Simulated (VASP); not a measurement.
# SiC in VASP: further runs

SiC is run at these levels: r2SCAN, PBE; tasks: single point.

Program: VASP 6.6.1. These are calculated values, not measurements. Logs are shortened: lines on timing, memory, paths and dates and some standing lists are left out, and cuts for length are marked.

### 1 The cell of the first run

Symmetry: F-43m, No. 216, cubic system. The conventional cell has a = 4.207 Å, b = 4.207 Å, c = 4.207 Å, α = 90.00°, β = 90.00°, γ = 90.00°. Si (site symmetry -43m) has 4 C at 1.82 Å within 2.4 Å. Within 2.4 Å of C (site symmetry -43m) lie 4 Si at 1.82 Å.

### 2 Single point, r2SCAN

Contents of POSCAR:

```
SiC
1.0
    0.0000000000      2.1037000000      2.1037000000
    2.1037000000      0.0000000000      2.1037000000
    2.1037000000      2.1037000000      0.0000000000
Si C
1 1
Direct
    0.0000000000      0.0000000000      0.0000000000
    0.2500000000      0.2500000000      0.2500000000
```

Contents of INCAR.step1:

```
  PREC = Accurate
  ENCUT = 660
  ISMEAR = 0
  SIGMA = 0.01
  LREAL = False
  LASPH = True
  NELM = 120
  NBANDS = 11
  GGA = PE
  ALGO = Normal
  EDIFF = 1E-5
  LWAVE = True
  LCHARG = False
  GGA_COMPAT = False
```

Contents of INCAR.step2:

```
  PREC = Accurate
  ENCUT = 660
  EDIFF = 1E-6
  ISMEAR = 0
  SIGMA = 0.01
  LREAL = False
  LASPH = True
  NELM = 120
  ALGO = Normal
  ISIF = 2
  LWAVE = False
  LCHARG = False
  METAGGA = R2SCAN
  LMIXTAU = True
  NBANDS = 11
  ISTART = 1
  GGA_COMPAT = False
```

Contents of KPOINTS:

```
Automatic mesh
0
Gamma
  4 4 4
```

Potentials or basis: VASP PAW PBE potentials, release 64 (Si, C).

Run with:

```console
$ cat potpaw_PBE.64/Si/POTCAR potpaw_PBE.64/C/POTCAR > POTCAR
$ cp INCAR.step1 INCAR
$ mpirun -np 1 vasp_std > vasp.out
$ cp INCAR.step2 INCAR
$ mpirun -np 1 vasp_std > vasp.out
```

OUTCAR:

```text
PREC = Accurate
   ENCUT = 660
   EDIFF = 1E-6
   ISMEAR = 0
   LREAL = False
   LASPH = True
   NELM = 120
   ISIF = 2
   METAGGA = R2SCAN
   ISTART = 1

 ion  position               nearest neighbor table
   1  0.000  0.000  0.000-   2 1.82   2 1.82   2 1.82   2 1.82
   2  0.250  0.250  0.250-   1 1.82   1 1.82   1 1.82   1 1.82

  LATTYP: Found a face centered cubic cell.
 ALAT       =     4.2074000000

  Lattice vectors:

 A1 = (   0.0000000000,   2.1037000000,   2.1037000000)
 A2 = (   2.1037000000,   0.0000000000,   2.1037000000)
 A3 = (   2.1037000000,   2.1037000000,   0.0000000000)

Analysis of symmetry for initial positions (statically):
=====================================================================
 Subroutine PRICEL returns:
 Original cell was already a primitive cell.

 Routine SETGRP: Setting up the symmetry group for a
 face centered cubic supercell.

 Subroutine GETGRP returns: Found 24 space group operations
 (whereof 24 operations were pure point group operations)
 out of a pool of 48 trial point group operations.

The static configuration has the point symmetry T_d .

Analysis of symmetry for dynamics (positions and initial velocities):
=====================================================================
 Subroutine PRICEL returns:
 Original cell was already a primitive cell.

 Routine SETGRP: Setting up the symmetry group for a
 face centered cubic supercell.

 Subroutine GETGRP returns: Found 24 space group operations
 (whereof 24 operations were pure point group operations)
 out of a pool of 48 trial point group operations.

The dynamic configuration has the point symmetry T_d .

 Subroutine INISYM returns: Found 24 space group operations
 (whereof 24 operations are pure point group operations),
 and found     1 'primitive' translations

----------------------------------------------------------------------------------------

                                     Primitive cell

  volume of cell :      18.6201

  direct lattice vectors                    reciprocal lattice vectors
     0.000000000  2.103700000  2.103700000    -0.237676475  0.237676475  0.237676475
     2.103700000  0.000000000  2.103700000     0.237676475 -0.237676475  0.237676475
     2.103700000  2.103700000  0.000000000     0.237676475  0.237676475 -0.237676475

  length of vectors
     2.975081071  2.975081071  2.975081071     0.411667730  0.411667730  0.411667730

  position of ions in fractional coordinates (direct lattice)
     0.000000000  0.000000000  0.000000000
     0.250000000  0.250000000  0.250000000

  ion indices of the primitive-cell ions
   primitive index   ion index
                 1           1
                 2           2

----------------------------------------------------------------------------------------

 KPOINTS: Automatic mesh

Automatic generation of k-mesh.
 Grid dimensions read from file:
 generate k-points for:    4    4    4

 Generating k-lattice:

  Cartesian coordinates                     Fractional coordinates (reciprocal lattice)
    -0.059419119  0.059419119  0.059419119     0.250000000  0.000000000  0.000000000
     0.059419119 -0.059419119  0.059419119     0.000000000  0.250000000  0.000000000
     0.059419119  0.059419119 -0.059419119     0.000000000  0.000000000  0.250000000

  Length of vectors
     0.102916933  0.102916933  0.102916933

  Shift w.r.t. Gamma in fractional coordinates (k-lattice)
     0.000000000  0.000000000  0.000000000

 Subroutine IBZKPT returns following result:
 ===========================================

 Found      8 irreducible k-points:

 Following reciprocal coordinates:
            Coordinates               Weight
  0.000000  0.000000  0.000000      1.000000
  0.250000  0.000000  0.000000      8.000000
  0.500000  0.000000  0.000000      4.000000
  0.250000  0.250000  0.000000      6.000000
  0.500000  0.250000  0.000000     24.000000
 -0.250000  0.250000  0.000000     12.000000
  0.500000  0.500000  0.000000      3.000000
 -0.250000  0.500000  0.250000      6.000000
   k-points           NKPTS =      8   k-points in BZ     NKDIM =      8   number of bands    NBANDS=     11
   number of dos      NEDOS =    301   number of ions     NIONS =      2
   total plane-waves  NPLWV =  21952
   dimension x,y,z NGX =    28 NGY =   28 NGZ =   28
   dimension x,y,z NGXF=    56 NGYF=   56 NGZF=   56
   ions per type =               1   1
   NGX,Y,Z   is equivalent  to a cutoff of  15.65, 15.65, 15.65 a.u.
   NGXF,Y,Z  is equivalent  to a cutoff of  31.29, 31.29, 31.29 a.u.
 SYSTEM =  unknown system
   PREC   = accura    normal or accurate (medium, high low for compatibility)
   ISTART =      1    job   : 0-new  1-cont  2-samecut
   ICHARG =      0    charge: 1-file 2-atom 10-const
   ISPIN  =      1    spin polarized calculation?
   LNONCOLLINEAR =      F non collinear calculations
   LSORBIT =      F    spin-orbit coupling
   LASPH  =      T    aspherical Exc in radial PAW
   ENCUT  =  660.0 eV  48.51 Ry    6.96 a.u.   6.23  6.23  6.23*2*pi/ulx,y,z
   NELM   =    120;   NELMIN=  2; NELMDL=  0     # of ELM steps
   EDIFF  = 0.1E-05   stopping-criterion for ELM
   LREAL  =      F    real-space projection
   EDIFFG = 0.1E-04   stopping-criterion for IOM
   NSW    =      0    number of steps for IOM
   IBRION =     -1    ionic relax: 0-MD 1-quasi-New 2-CG
   NFREE  =      0    steps in history (QN), initial steepest desc. (CG)
   ISIF   =      2    stress and relaxation
   ISYM   =      2    0-nonsym 1-usesym 2-fastsym
   POTIM  = 0.5000    time-step for ionic-motion
   TEBEG  =    0.0;   TEEND  =   0.0 temperature during run
   PSTRESS=    0.0 pullay stress
   NELECT =       8.0000    total number of electrons
   NUPDOWN=      -1.0000    fix difference up-down
   EMIN   =  10.00;   EMAX   =-10.00  energy-range for DOS
   EFERMI =   0.00;   METHOD = LEGACY
   ISMEAR =     0;   SIGMA  =   0.01  broadening in eV -4-tet -1-fermi 0-gaus
   EFERMI_NEDOS =   21; number of points for ismear=-14 and -15
   IALGO  =     38    algorithm
   IMIX   =      4    mixing-type and parameters
     AMIX     =   0.40;   BMIX     =  1.00
     AMIX_MAG =   1.60;   BMIX_MAG =  1.00
  volume/ion in A,a.u.               =       9.31        62.83
  Fermi-wavevector in a.u.,A,eV,Ry     =   1.235315  2.334407 20.762531  1.526003
  Thomas-Fermi vector in A             =   2.369969
   LORBIT       =      0    0 simple, 1 ext, 2 COOP (PROOUT), +10 PAW based schemes
   METAGGA = R2SCAN    functional components
   LHFCALC =     F    Hartree Fock is set to
   AEXX    =    0.0000 exact exchange contribution
   IVDW    =     0    specifies the selected vdW correction
   LEPSILON=     F    determine dielectric tensor
   LRPA    =     F    only Hartree local field effects (RPA)
 non-spin polarized calculation
 Gauss-broadening in eV      SIGMA  =   0.01
  energy-cutoff  :      660.00
  volume of cell :       18.62
 maximum number of plane-waves:       725
 NGX is ok and might be reduce to    28
   NGX = 13   NGY = 13   NGZ = 13

 number of electron       8.0000000 magnetization

 Free energy of the ion-electron system (eV)
  ---------------------------------------------------
  ext. energy  EPLUGINS =         0.00000000
  ---------------------------------------------------
  free energy    TOTEN  =       -19.03867961 eV

  energy without entropy =      -19.03867961  energy(sigma->0) =      -19.03867961

 E-fermi :   9.3737     XC(G=0): -12.3958

 val. band max:        9.2526658480   @ k =   0.0000   0.0000   0.0000
 cond. band min:      10.8628074265   @ k =   0.5000   0.5000   0.0000
 fundamental gap:      1.6101415785
 Fermi energy:         9.3737109721

 k-point     1 :       0.0000    0.0000    0.0000
  band No.  band energies     occupation
      1      -7.8065      2.00000
      2       9.2527      2.00000
      3       9.2527      2.00000
      4       9.2527      2.00000
      5      17.4221      0.00000
      6      17.8947      0.00000
      7      17.8947      0.00000
      8      17.8947      0.00000
      9      25.0929      0.00000
     10      25.0929      0.00000
     11      28.5224      0.00000

 k-point     2 :       0.2500    0.0000    0.0000
  band No.  band energies     occupation
      1      -6.4596      2.00000
      2       4.5768      2.00000
      3       8.6052      2.00000
      4       8.6052      2.00000
      5      16.8056      0.00000
      6      18.4323      0.00000
      7      18.4323      0.00000
      8      20.4472      0.00000
      9      23.7201      0.00000
     10      23.7201      0.00000
     11      26.4617      0.00000

 k-point     3 :       0.5000    0.0000    0.0000
  band No.  band energies     occupation
      1      -3.7632      2.00000
      2      -0.1907      2.00000
      3       8.1249      2.00000
      4       8.1249      2.00000
      5      16.2742      0.00000
      6      17.4408      0.00000
      7      17.4408      0.00000
      8      20.8284      0.00000
      9      28.1158      0.00000
     10      28.7918      0.00000
     11      28.7918      0.00000

 k-point     4 :       0.2500    0.2500    0.0000
  band No.  band energies     occupation
      1      -6.0085      2.00000
      2       5.7473      2.00000
      3       7.1061      2.00000
      4       7.1061      2.00000
      5      14.1318      0.00000
      6      16.6165      0.00000
      7      21.6601      0.00000
      8      21.6601      0.00000
      9      22.8863      0.00000
     10      27.1718      0.00000
     11      32.0737      0.00000

 k-point     5 :       0.5000    0.2500    0.0000
  band No.  band energies     occupation
      1      -3.3548      2.00000
      2       1.5506      2.00000
      3       4.9213      2.00000
      4       6.6977      2.00000
      5      13.5922      0.00000
      6      18.5399      0.00000
      7      21.2724      0.00000
      8      21.7855      0.00000
      9      25.5145      0.00000
     10      29.0397      0.00000
     11      32.2046      0.00000

 k-point     6 :      -0.2500    0.2500    0.0000
  band No.  band energies     occupation
      1      -4.3974      2.00000
      2       2.8003      2.00000
      3       4.4644      2.00000
      4       7.9766      2.00000
      5      15.6778      0.00000
      6      19.6319      0.00000
      7      19.6404      0.00000
      8      21.0922      0.00000
      9      22.8543      0.00000
     10      27.0942      0.00000
     11      31.5387      0.00000

 k-point     7 :       0.5000    0.5000    0.0000
  band No.  band energies     occupation
      1      -2.1820      2.00000
      2       0.8274      2.00000
      3       5.7036      2.00000
      4       5.7036      2.00000
      5      10.8628      0.00000
      6      14.4691      0.00000
      7      25.7130      0.00000
      8      25.7130      0.00000
      9      26.8458      0.00000
     10      31.7148      0.00000
     11      34.1732      0.00000

 k-point     8 :      -0.2500    0.5000    0.2500
  band No.  band energies     occupation
      1      -1.9103      2.00000
      2       1.8532      2.00000
      3       3.5593      2.00000
      4       4.0128      2.00000
      5      15.1331      0.00000
      6      20.2290      0.00000
      7      20.2862      0.00000
      8      20.7169      0.00000
      9      25.9933      0.00000
     10      29.0635      0.00000
     11      33.5137      0.00000

------------------------ aborting loop because EDIFF is reached ----------------------------------------

  FORCE on cell =-STRESS in cart. coord.  units (eV):
  Direction    XX          YY          ZZ          XY          YZ          ZX
  --------------------------------------------------------------------------------------
  -------------------------------------------------------------------------------------
  Total        3.3594366      3.3594366      3.3594366     -0.0000000     -0.0000000     -0.0000000
  in kB      289.0650704    289.0650704    289.0650704     -0.0000000     -0.0000000     -0.0000000
  external PRESSURE =     289.0650704 kB  Pullay stress =       0.0000000 kB

 VOLUME and BASIS-vectors are now :
 -----------------------------------------------------------------------------
  energy-cutoff  :      660.00
  volume of cell :       18.62
      direct lattice vectors                 reciprocal lattice vectors
     0.000000000  2.103700000  2.103700000    -0.237676475  0.237676475  0.237676475
     2.103700000  0.000000000  2.103700000     0.237676475 -0.237676475  0.237676475
     2.103700000  2.103700000  0.000000000     0.237676475  0.237676475 -0.237676475

 POSITION                                       TOTAL-FORCE (eV/Angst)
 -----------------------------------------------------------------------------------
      0.00000      0.00000      0.00000         0.000000      0.000000     -0.000000
      1.05185      1.05185      1.05185        -0.000000     -0.000000      0.000000
 -----------------------------------------------------------------------------------
    total drift:                               -0.000000     -0.000000     -0.000000

  FREE ENERGIE OF THE ION-ELECTRON SYSTEM (eV)
  ---------------------------------------------------
  free  energy   TOTEN  =       -19.0386796072 eV

  energy  without entropy=      -19.0386796072  energy(sigma->0) =      -19.03867961
```

Run time: 19 s. Hardware: 1 thread of Intel Xeon Platinum 8259CL at 2.50GHz (Skylake/Cascade Lake), shared host; peak memory 0.15 GiB.

What came out:

```
Free energy            : -19.0387 eV
Pressure               : 28.9 GPa
Band gap on the k mesh : 1.61 eV, indirect (least direct gap 5.16 eV)
```

Levels at points of the mesh, in eV from the valence-band top:
```tsv
k point	band 2	band 3	band 4	band 5	band 6	band 7
(0.00, 0.00, 0.00)	0.00	0.00	0.00	8.17	8.64	8.64
(0.50, 0.00, 0.00)	-9.44	-1.13	-1.13	7.02	8.19	8.19
(0.50, 0.50, 0.00)	-8.43	-3.55	-3.55	1.61	5.22	16.46
```

Caveat: the k points lie up to 0.65 Å⁻¹ apart; the PAW data sets were made with another functional, which shifts forces and pressure a little. r2SCAN opens gaps a little over a GGA but as a rule still falls short of measured ones.

### 3 Single point, PBE

This run uses another cell than the first one, of 9.87 Å³/atom, 1.060 times its volume.

Contents of INCAR:

```
  PREC = Accurate
  ENCUT = 600
  EDIFF = 1E-6
  ISMEAR = 0
  SIGMA = 0.01
  LREAL = F
  LASPH = T
  NELM = 120
  ALGO = Normal
  ISIF = 2
  LWAVE = F
  LCHARG = F
  GGA = PE
  NBANDS = 11
  GGA_COMPAT = F
```

Contents of KPOINTS:

```
Automatic mesh
0
Gamma
  1 1 1
  0.5 0.5 0.5
```

Contents of POSCAR:

```
SiC
1.0
    0.0000000000      2.1449594900      2.1449594900
    2.1449594900      0.0000000000      2.1449594900
    2.1449594900      2.1449594900      0.0000000000
Si C
1 1
Direct
    0.0000000000      0.0000000000      0.0000000000
    0.2720000000      0.2500000000      0.2360000000
```

Potentials or basis: VASP PAW PBE potentials, release 64 (Si, C).

Run with:

```console
$ cat potpaw_PBE.64/Si/POTCAR potpaw_PBE.64/C/POTCAR > POTCAR
$ mpirun -np 1 vasp_std > vasp.out
```

Wall time 3.6 s (1 thread of Intel Xeon 8259CL, shared host); peak memory 0.13 GiB.

The run converged. Its results:

```
Free energy            : -12.6339 eV
Pressure               : 21.1 GPa
Largest force          : 1.444 eV/Å
Band gap on the k mesh : 6.43 eV, indirect (the least direct gap lies 2.3 meV higher)
```

Forces on the atoms (eV/Å):
```
Si  -0.753  0.497  1.127
C    0.753 -0.497 -1.127
```

Stress tensor (GPa, compression positive):
```
21.10 -3.44 -1.63
-3.44 21.23  2.34
-1.63  2.34 20.82
```

Levels at points of the mesh, in eV from the valence-band top:
```
           k point  band 1  band 2  band 3  band 4  band 5  band 6  band 7  band 8
(0.50, 0.50, 0.50)  -11.32   -8.19   -0.47   -0.04    6.44    7.55    8.05   10.90
(0.50, 0.00, 0.00)  -11.21   -8.43   -0.21   -0.06    6.43    7.82    8.02   10.89
(0.00, 0.00, 0.50)  -11.34   -8.14   -0.47   -0.10    6.46    7.56    7.99   10.90
(0.00, 0.50, 0.00)  -11.29   -8.25   -0.44    0.00    6.43    7.56    8.10   10.90
```

Caveat: the k points lie up to 2.54 Å⁻¹ apart; forces of over 1 eV/Å act on the atoms, so gaps and moduli don't describe the material at rest.
